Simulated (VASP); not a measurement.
Here is a VASP 6.6.1 calculation.

File INCAR:

```
SYSTEM = TaSe2
ALGO = Normal
DIPOL = 0.5 0.5 0.500
EDIFF = 1E-6
ENCUT = 400
GGA = PE
GGA_COMPAT = .FALSE.
IDIPOL = 3
ISIF = 2
ISMEAR = 0
LASPH = .TRUE.
LCHARG = .TRUE.
LDIPOL = .TRUE.
LELF = .TRUE.
LREAL = .FALSE.
LVACPOTAV = .TRUE.
LVHAR = .TRUE.
LWAVE = .FALSE.
NBANDS = 18
NELM = 120
NELMDL = -8
PREC = Accurate
SIGMA = 0.05
```

The input KPOINTS:

```
k-points
0
G
  12 12 1
  0 0 0
```

POSCAR

```
TaSe2
1.0
    3.4711798160      0.0000000000      0.0000000000
   -1.7355899080      3.0061299010      0.0000000000
    0.0000000000      0.0000000000     12.3520935060
Se Ta
2 1
Direct
    0.3333333333      0.6666666667      0.3643107136
    0.3333333333      0.6666666667      0.6356892864
    0.6666666667      0.3333333333      0.5000000000
```

Potentials or basis: VASP PAW PBE potentials, release 64 (Se, Ta_pv).

Run with:

```bash
$ cat potpaw_PBE.64/Se/POTCAR potpaw_PBE.64/Ta_pv/POTCAR > POTCAR
$ mpirun -np 1 vasp_std > vasp.out
```

**Question.** Predict the largest force.

**Answer.** 0.030 eV/Å.

Forces in eV/Å, atoms in the order of the input:
```
Se   0.000  0.000 -0.030
Se   0.000  0.000  0.030
Ta   0.000  0.000  0.000
```

Time and hardware: the PBE single point behind this (3 atoms in its input) took 54 s (wall time) on one MPI rank of Intel Xeon Platinum 8259CL (Skylake/Cascade Lake). The host was shared with other jobs, which can slow a run.
